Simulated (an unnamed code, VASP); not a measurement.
# One calculation of LaHfO, two programs

```xyz
6
Lattice="-3.7201 0.0000 -0.0023 -0.0026 -0.0010 -4.3034 -0.0001 -7.4260 -0.0019" Properties=species:S:1:pos:R:3 pbc="T T T"
La   -1.8609   -5.5699   -2.1537
La   -1.8620   -1.8566   -2.1540
Hf   -3.7207   -7.4203   -0.0053
Hf   -3.7194   -3.7187   -0.0023
O    -3.7232   -7.4270   -2.1572
O    -3.7198   -3.7134   -2.1535
```

Change from the starting cell: cell x2, atoms moved at random (sigma 0.1 Å) and cell strained at random (1.5 %), then relaxed without symmetry.

Alike in both runs: functional PBE; k mesh 6 × 6 × 4; occupations gaussian, width 0.2 eV; no spin polarisation.

The unnamed code relaxed the structure, and its values are those at the end. VASP's run is a single point on that final structure, the one shown.

```csv
,VASP,unnamed code
version,VASP 6.6.1,unnamed code
potentials or method,"VASP PAW PBE potentials, release 64 (La, Hf_pv, O)","scalar-relativistic, plane waves, PAW"
plane-wave cutoff (eV),520,420
valence electrons in the cell,54,86
```

The unnamed code gave:

- gap on the k mesh at the Fermi level (eV): none
- pressure (GPa): 0.0
- rms of the force components (eV/Å): 0.006

Question: Which values does VASP return?

Answer: gap on the k mesh at the Fermi level (eV): none; pressure (GPa): -0.6; rms of the force components (eV/Å): 0.006.

A gap of «none» marks a metal or a gap that the smearing closes. VASP's potentials hold 54 valence electrons a cell and the unnamed code's 86, so a difference there can come from the potentials and not from the codes.

Spin-orbit coupling is off throughout.

How long it took:

- unnamed code: 200 s of wall time on 1 thread of an Intel Xeon 6975P-C (Granite Rapids), started by `dft run input.yaml --threads 1 --pin off --max-ram 2560MiB --backend cpu --events-out ev --progress --plain --runs-dir out`.

Each run was timed once on a shared host, so it is rough. The unnamed code's time covers its whole relaxation, of 6 steps. The unnamed code was a development build. These times show the scale of the cost.
